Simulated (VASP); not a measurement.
**BN: single point with r2SCAN**

BN:

```
CELL_PARAMETERS angstrom
2.55394 0.00000 0.00000
-1.27697 2.21178 0.00000
0.00000 0.00000 4.22685
ATOMIC_POSITIONS crystal
B 0.66667 0.33333 0.99972
B 0.33333 0.66667 0.49972
N 0.66667 0.33333 0.67851
N 0.33333 0.66667 0.12528
```

This cell differs from its parent crystal: atom 3 (N) moved by (+0.000, +0.225) A along x and z.

```yaml
Program: VASP 6.6.1
Task: single point
Functional: r2SCAN
Potentials_or_basis: VASP PAW PBE potentials, release 64 (B_h, N_h)
Cutoff: 1460 eV
k_mesh: 12 × 12 × 6
Occupations: gaussian, width 0.05 eV
Spin: no spin polarisation
Dipole_correction: no
Further_INCAR_settings: ALGO = Normal; EDIFF = 1e-06; NBANDS = 16
```

- Pressure: 5.9 GPa
- Largest force: 11.500 eV/Å
- Band gap on the k mesh: 3.62 eV (least direct gap 7.63 eV)

Forces on the atoms (eV/Å):
```
B     0.000   0.000   4.858
B     0.000   0.000   3.338
N     0.000   0.000 -11.500
N     0.000   0.000   3.304
```

Stress tensor (GPa, compression positive):
```
-0.44  0.00  0.00
 0.00 -0.44  0.00
 0.00  0.00 18.70
```

Levels at points of the mesh, in eV from the valence-band top:
| k point | band 6 | band 7 | band 8 | band 9 | band 10 | band 11 |
| --- | --- | --- | --- | --- | --- | --- |
| (0.00, 0.00, 0.00) | -2.21 | 0.00 | 0.00 | 8.11 | 8.11 | 8.64 |
| (0.50, 0.00, 0.00) | -5.83 | -5.67 | -1.85 | 6.52 | 6.88 | 8.85 |
| (0.00, 0.00, 0.50) | -2.18 | -0.91 | -0.91 | 9.18 | 9.50 | 9.50 |
| (0.50, 0.00, 0.50) | -4.87 | -4.26 | -3.30 | 5.96 | 6.35 | 9.78 |

It took 7.3 min on 1 thread of Intel(R) Xeon(R) Platinum 8259CL CPU @ 2.50GHz (Skylake/Cascade Lake), on a shared host, peak memory 0.33 GiB.

Caveat: the cell differs from its parent crystal (atom 3 (N) moved by (+0.000, +0.225) A along x and z); the stress differs along the axes, from -0 to 19 GPa; the PAW data sets were made with another functional, which shifts forces and pressure a little. A k mesh can miss the band edges.
